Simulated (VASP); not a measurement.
# InSe (P2/m) in VASP: single point with r2SCAN

Aim: the single point of InSe with r2SCAN.

Program: VASP 6.6.1. These are calculated values, not measurements. Logs are shortened: lines on timing, memory, paths and dates and some standing lists are left out, and cuts for length are marked.

**1. The cell of the first run**

The structure is monoclinic, space group P2/m (No. 10). Conventional cell: a = 5.075 Å, b = 4.101 Å, c = 10.989 Å, α = 90.00°, β = 94.51°, γ = 90.00°. Within 3.5 Å of In (site symmetry m) lie 3 Se at 2.68 to 2.69 Å and 1 In at 2.80 Å. In (site symmetry m) has 5 Se at 2.68 to 3.63 Å and 3 In at 2.97 to 3.70 Å within 3.8 Å. Within 4.2 Å of Se (site symmetry m) lie 7 In at 2.68 to 4.04 Å and 7 Se at 3.70 to 4.10 Å. Within 4.2 Å of Se (site symmetry m) lie 7 In at 2.68 to 4.19 Å and 7 Se at 3.57 to 4.10 Å.

**2. Single point, r2SCAN (the part above a cut slid along it)**

Input file POSCAR:

```
InSe
1.0
    1.6423826481      0.0000000000     -4.8022569849
    0.0000000000      4.1010986990      0.0000000000
   10.6453052494      0.0000000000      2.7276506075
In Se
4 4
Direct
    0.6850696271      0.0000000000      0.3881706646
   -0.0149303729      0.5000000000      0.8881706646
   -0.0850696271      0.0000000000      0.6118293354
    0.6149303729      0.5000000000      0.1118293354
    0.9285566825      0.0000000000      0.1618440374
    0.2285566825      0.5000000000      0.6618440374
   -0.3285566825      0.0000000000      0.8381559626
    0.3714433175      0.5000000000      0.3381559626
```

Input file INCAR.step1:

```
PREC = Accurate
ENCUT = 520
ISMEAR = 0
SIGMA = 0.05
LREAL = False
LASPH = True
NELM = 60
NBANDS = 48
GGA = PE
ALGO = Normal
EDIFF = 1E-4
LWAVE = True
LCHARG = False
```

Input file INCAR.step2:

```
PREC = Accurate
ENCUT = 520
EDIFF = 1E-6
ISMEAR = 0
SIGMA = 0.05
LREAL = False
LASPH = True
NELM = 60
ALGO = Normal
ISIF = 2
LWAVE = False
LCHARG = False
METAGGA = R2SCAN
LMIXTAU = True
NBANDS = 48
ISTART = 1
```

Input file KPOINTS:

```
Automatic mesh
0
Gamma
  5 7 3
```

Potentials or basis: VASP PAW PBE potentials, release 64 (In_d, Se).

Command:

```sh
$ cat potpaw_PBE.64/In_d/POTCAR potpaw_PBE.64/Se/POTCAR > POTCAR
$ cp INCAR.step1 INCAR
$ mpirun -np 1 vasp_std > vasp.out
$ cp INCAR.step2 INCAR
$ mpirun -np 1 vasp_std > vasp.out
```

OUTCAR:

```text
PREC = Accurate
   ENCUT = 520
   EDIFF = 1E-6
   ISMEAR = 0
   LREAL = False
   LASPH = True
   NELM = 60
   ISIF = 2
   METAGGA = R2SCAN
   ISTART = 1

 ion  position               nearest neighbor table
   1  0.685  0.000  0.388-   8 2.68   8 2.68   5 2.69   3 2.80   4 3.70   4 3.70
   2  0.985  0.500  0.888-   7 2.68   7 2.68   6 2.69   4 2.97   3 3.70   3 3.70
   3  0.915  0.000  0.612-   6 2.68   6 2.68   7 2.69   1 2.80   2 3.70   2 3.70
   4  0.615  0.500  0.112-   5 2.68   5 2.68   8 2.69   2 2.97   1 3.70   1 3.70
   5  0.929  0.000  0.162-   4 2.68   4 2.68   1 2.69
   6  0.229  0.500  0.662-   3 2.68   3 2.68   2 2.69
   7  0.671  0.000  0.838-   2 2.68   2 2.68   3 2.69
   8  0.371  0.500  0.338-   1 2.68   1 2.68   4 2.69

  LATTYP: Found a simple monoclinic cell.
 ALAT       =     5.0753416547
 B/A-ratio  =     0.8080438674
 C/A-ratio  =     2.1652146037
 COS(beta)  =    -0.0786170664

  Lattice vectors:

 A1 = (   1.6423826481,   0.0000000000,  -4.8022569849)
 A2 = (   0.0000000000,  -4.1010986990,   0.0000000000)
 A3 = ( -10.6453052494,   0.0000000000,  -2.7276506075)

Analysis of symmetry for initial positions (statically):
=====================================================================
 Subroutine PRICEL returns:
 Original cell was already a primitive cell.

 Routine SETGRP: Setting up the symmetry group for a
 simple monoclinic supercell.

 Subroutine GETGRP returns: Found  4 space group operations
 (whereof  2 operations were pure point group operations)
 out of a pool of  4 trial point group operations.

The static configuration has the point symmetry C_1h.
 The point group associated with its full space group is C_2h.

Analysis of symmetry for dynamics (positions and initial velocities):
=====================================================================
 Subroutine PRICEL returns:
 Original cell was already a primitive cell.

 Routine SETGRP: Setting up the symmetry group for a
 simple monoclinic supercell.

 Subroutine GETGRP returns: Found  4 space group operations
 (whereof  2 operations were pure point group operations)
 out of a pool of  4 trial point group operations.

The dynamic configuration has the point symmetry C_1h.
 The point group associated with its full space group is C_2h.

 Subroutine INISYM returns: Found  4 space group operations
 (whereof  2 operations are pure point group operations),
 and found     1 'primitive' translations

----------------------------------------------------------------------------------------

                                     Primitive cell

  volume of cell :     228.0266

  direct lattice vectors                    reciprocal lattice vectors
     1.642382648  0.000000000 -4.802256985     0.049057284  0.000000000 -0.191457719
     0.000000000  4.101098699  0.000000000     0.000000000  0.243837097  0.000000000
    10.645305249  0.000000000  2.727650608     0.086369451  0.000000000  0.029538546

  length of vectors
     5.075341655  4.101098699 10.989203870     0.197642797  0.243837097  0.091280927

  position of ions in fractional coordinates (direct lattice)
     0.685069627  0.000000000  0.388170665
     0.985069627  0.500000000  0.888170665
     0.914930373  0.000000000  0.611829335
     0.614930373  0.500000000  0.111829335
     0.928556683  0.000000000  0.161844037
     0.228556682  0.500000000  0.661844037
     0.671443317  0.000000000  0.838155963
     0.371443318  0.500000000  0.338155963

  ion indices of the primitive-cell ions
   primitive index   ion index
                 1           1
                 2           2
                 3           3
                 4           4
                 5           5
                 6           6
                 7           7
                 8           8

----------------------------------------------------------------------------------------

 KPOINTS: Automatic mesh

Automatic generation of k-mesh.
 Grid dimensions read from file:
 generate k-points for:    5    7    3

 Generating k-lattice:

  Cartesian coordinates                     Fractional coordinates (reciprocal lattice)
     0.009811457  0.000000000 -0.038291544     0.200000000  0.000000000 -0.000000000
     0.000000000  0.034833871  0.000000000     0.000000000  0.142857143  0.000000000
     0.028789817  0.000000000  0.009846182    -0.000000000  0.000000000  0.333333333

  Length of vectors
     0.039528559  0.034833871  0.030426976

  Shift w.r.t. Gamma in fractional coordinates (k-lattice)
     0.000000000  0.000000000  0.000000000

 Subroutine IBZKPT returns following result:
 ===========================================

 Found     32 irreducible k-points:

 Following reciprocal coordinates:
            Coordinates               Weight
  0.000000  0.000000  0.000000      1.000000
  0.200000  0.000000  0.000000      2.000000
  0.400000  0.000000  0.000000      2.000000
  0.000000  0.142857  0.000000      2.000000
  0.200000  0.142857  0.000000      4.000000
  0.400000  0.142857  0.000000      4.000000
[... 16 lines left out ...]
  0.000000  0.285714  0.333333      4.000000
  0.200000  0.285714  0.333333      4.000000
 [... further k-points ...]
   k-points           NKPTS =     32   k-points in BZ     NKDIM =     32   number of bands    NBANDS=     48
   number of dos      NEDOS =    301   number of ions     NIONS =      8
   total plane-waves  NPLWV = 107520
   dimension x,y,z NGX =    40 NGY =   32 NGZ =   84
   dimension x,y,z NGXF=    80 NGYF=   64 NGZF=  168
   ions per type =               4   4
   NGX,Y,Z   is equivalent  to a cutoff of  13.10, 12.97, 12.71 a.u.
   NGXF,Y,Z  is equivalent  to a cutoff of  26.20, 25.94, 25.42 a.u.
 SYSTEM =  unknown system
   PREC   = accura    normal or accurate (medium, high low for compatibility)
   ISTART =      1    job   : 0-new  1-cont  2-samecut
   ICHARG =      0    charge: 1-file 2-atom 10-const
   ISPIN  =      1    spin polarized calculation?
   LNONCOLLINEAR =      F non collinear calculations
   LSORBIT =      F    spin-orbit coupling
   LASPH  =      T    aspherical Exc in radial PAW
   ENCUT  =  520.0 eV  38.22 Ry    6.18 a.u.   9.44  7.63 20.43*2*pi/ulx,y,z
   NELM   =     60;   NELMIN=  2; NELMDL=  0     # of ELM steps
   EDIFF  = 0.1E-05   stopping-criterion for ELM
   LREAL  =      F    real-space projection
   EDIFFG = 0.1E-04   stopping-criterion for IOM
   NSW    =      0    number of steps for IOM
   IBRION =     -1    ionic relax: 0-MD 1-quasi-New 2-CG
   NFREE  =      0    steps in history (QN), initial steepest desc. (CG)
   ISIF   =      2    stress and relaxation
   ISYM   =      2    0-nonsym 1-usesym 2-fastsym
   POTIM  = 0.5000    time-step for ionic-motion
   TEBEG  =    0.0;   TEEND  =   0.0 temperature during run
   PSTRESS=    0.0 pullay stress
   NELECT =      76.0000    total number of electrons
   NUPDOWN=      -1.0000    fix difference up-down
   EMIN   =  10.00;   EMAX   =-10.00  energy-range for DOS
   EFERMI =   0.00;   METHOD = LEGACY
   ISMEAR =     0;   SIGMA  =   0.05  broadening in eV -4-tet -1-fermi 0-gaus
   EFERMI_NEDOS =   21; number of points for ismear=-14 and -15
   IALGO  =     38    algorithm
   IMIX   =      4    mixing-type and parameters
     AMIX     =   0.40;   BMIX     =  1.00
     AMIX_MAG =   1.60;   BMIX_MAG =  1.00
  volume/ion in A,a.u.               =      28.50       192.35
  Fermi-wavevector in a.u.,A,eV,Ry     =   1.135057  2.144946 17.529115  1.288354
  Thomas-Fermi vector in A             =   2.271761
   LORBIT       =      0    0 simple, 1 ext, 2 COOP (PROOUT), +10 PAW based schemes
   METAGGA = R2SCAN    functional components
   LHFCALC =     F    Hartree Fock is set to
   AEXX    =    0.0000 exact exchange contribution
   IVDW    =     0    specifies the selected vdW correction
   LEPSILON=     F    determine dielectric tensor
   LRPA    =     F    only Hartree local field effects (RPA)
 non-spin polarized calculation
 Gauss-broadening in eV      SIGMA  =   0.05
  energy-cutoff  :      520.00
  volume of cell :      228.03
 maximum number of plane-waves:      6169
 NGX is ok and might be reduce to    40

 number of electron      75.9999989 magnetization

 Free energy of the ion-electron system (eV)
  ---------------------------------------------------
  ext. energy  EPLUGINS =         0.00000000
  ---------------------------------------------------
  free energy    TOTEN  =      -150.98291256 eV

  energy without entropy =     -150.97885169  energy(sigma->0) =     -150.98088213

 E-fermi :   4.2123     XC(G=0):  -9.6181

 val. band max:        4.2054592709   @ k =   0.4000   0.4286   0.0000
 cond. band min:       4.2190066359   @ k =  -0.4000   0.1429   0.3333
 fundamental gap:      0.0135473649
 Fermi energy:         4.2122545352

 k-point     1 :       0.0000    0.0000    0.0000
  band No.  band energies     occupation
      1     -11.3122      2.00000
      2     -11.2695      2.00000
      3     -11.1861      2.00000
      4     -11.0445      2.00000
      5     -10.9887      2.00000
      6     -10.9647      2.00000
[... 40 lines left out ...]
     47       9.6981      0.00000
     48       9.7589      0.00000

 k-point     2 :       0.2000    0.0000    0.0000
  band No.  band energies     occupation
      1     -11.3165      2.00000
      2     -11.2756      2.00000
      3     -11.1876      2.00000
      4     -11.0451      2.00000
      5     -10.9873      2.00000
      6     -10.9650      2.00000
[... 40 lines left out ...]
     47       9.4508      0.00000
     48       9.8438      0.00000

 k-point     3 :       0.4000    0.0000    0.0000
  band No.  band energies     occupation
      1     -11.3236      2.00000
      2     -11.2846      2.00000
      3     -11.1892      2.00000
      4     -11.0462      2.00000
      5     -10.9848      2.00000
      6     -10.9656      2.00000
[... 40 lines left out ...]
     47       9.3373      0.00000
     48       9.7266      0.00000

 k-point     4 :       0.0000    0.1429    0.0000
  band No.  band energies     occupation
      1     -11.3161      2.00000
      2     -11.2703      2.00000
      3     -11.1858      2.00000
      4     -11.0684      2.00000
      5     -11.0025      2.00000
      6     -10.9870      2.00000
[... 958 lines left out ...]
     47       9.1921      0.00000
     48       9.3995      0.00000

 k-point    23 :       0.0000    0.2857    0.3333
  band No.  band energies     occupation
      1     -11.3186      2.00000
      2     -11.2806      2.00000
      3     -11.1879      2.00000
      4     -11.1257      2.00000
      5     -11.1140      2.00000
      6     -11.0069      2.00000
[... 40 lines left out ...]
     47       9.2183      0.00000
     48       9.5364      0.00000

 k-point    24 :       0.2000    0.2857    0.3333
  band No.  band energies     occupation
      1     -11.3312      2.00000
      2     -11.2824      2.00000
      3     -11.1877      2.00000
      4     -11.1327      2.00000
      5     -11.1155      2.00000
      6     -11.0079      2.00000
[... 40 lines left out ...]
     47       9.5307      0.00000
     48       9.8802      0.00000

 [... further k-points ...]

------------------------ aborting loop because EDIFF is reached ----------------------------------------

  FORCE on cell =-STRESS in cart. coord.  units (eV):
  Direction    XX          YY          ZZ          XY          YZ          ZX
  --------------------------------------------------------------------------------------
  -------------------------------------------------------------------------------------
  Total        1.6883285      3.1104989      0.6111479      0.0000000      0.0000000      1.9429256
  in kB       11.8626600     21.8552195      4.2940927      0.0000000      0.0000000     13.6515291
  external PRESSURE =      12.6706574 kB  Pullay stress =       0.0000000 kB

 VOLUME and BASIS-vectors are now :
 -----------------------------------------------------------------------------
  energy-cutoff  :      520.00
  volume of cell :      228.03
      direct lattice vectors                 reciprocal lattice vectors
     1.642382648  0.000000000 -4.802256985     0.049057284  0.000000000 -0.191457719
     0.000000000  4.101098699  0.000000000     0.000000000  0.243837097  0.000000000
    10.645305249  0.000000000  2.727650608     0.086369451  0.000000000  0.029538546

 POSITION                                       TOTAL-FORCE (eV/Angst)
 -----------------------------------------------------------------------------------
      5.25734      0.00000     -2.23109        -0.018328      0.000000     -0.093016
     11.07271      2.05055     -2.30794         0.072881      0.000000     -0.475628
      8.01578      0.00000     -2.72487         0.018328      0.000000      0.093016
      2.20041      2.05055     -2.64802        -0.072881      0.000000      0.475628
      3.24792      0.00000     -4.01771         0.476072      0.000000     -0.074200
      7.42091      2.05055      0.70769        -0.117650      0.000000     -0.271075
     10.02519      0.00000     -0.93825        -0.476072      0.000000      0.074200
      4.20983      2.05055     -0.86139         0.117650      0.000000      0.271075
 -----------------------------------------------------------------------------------
    total drift:                               -0.000000      0.000000     -0.000000

  FREE ENERGIE OF THE ION-ELECTRON SYSTEM (eV)
  ---------------------------------------------------
  free  energy   TOTEN  =      -150.9829125636 eV

  energy  without entropy=     -150.9788516890  energy(sigma->0) =     -150.98088213
```

Wall time 11 min (1 thread of Intel Xeon 6975P-C (Granite Rapids), shared host); peak memory 0.53 GiB.

What came out:

| Item | Value |
| --- | --- |
| Free energy | -150.9829 eV |
| Pressure | 1.3 GPa |
| Largest force | 0.482 eV/Å |
| Band gap on the k mesh | zero (bands 38 and 39 overlap by 0.26 eV) |

Forces in eV/Å, atoms in the order of the input:
```
In  -0.018  0.000 -0.093
In   0.073  0.000 -0.476
In   0.018  0.000  0.093
In  -0.073  0.000  0.476
Se   0.476  0.000 -0.074
Se  -0.118  0.000 -0.271
Se  -0.476  0.000  0.074
Se   0.118  0.000  0.271
```

Levels at points of the mesh, in eV from the Fermi level:
```tsv
k point	band 35	band 36	band 37	band 38	band 39	band 40	band 41	band 42
(0.00, 0.00, 0.00)	-1.70	-1.67	-1.28	0.01	0.76	1.76	2.09	2.84
```

Caveat: the cell differs from its parent crystal (the part above a cut slid along it); the PAW data sets were made with another functional, which shifts forces and pressure a little; spin-orbit coupling is left out, which moves the levels of the heavy elements.
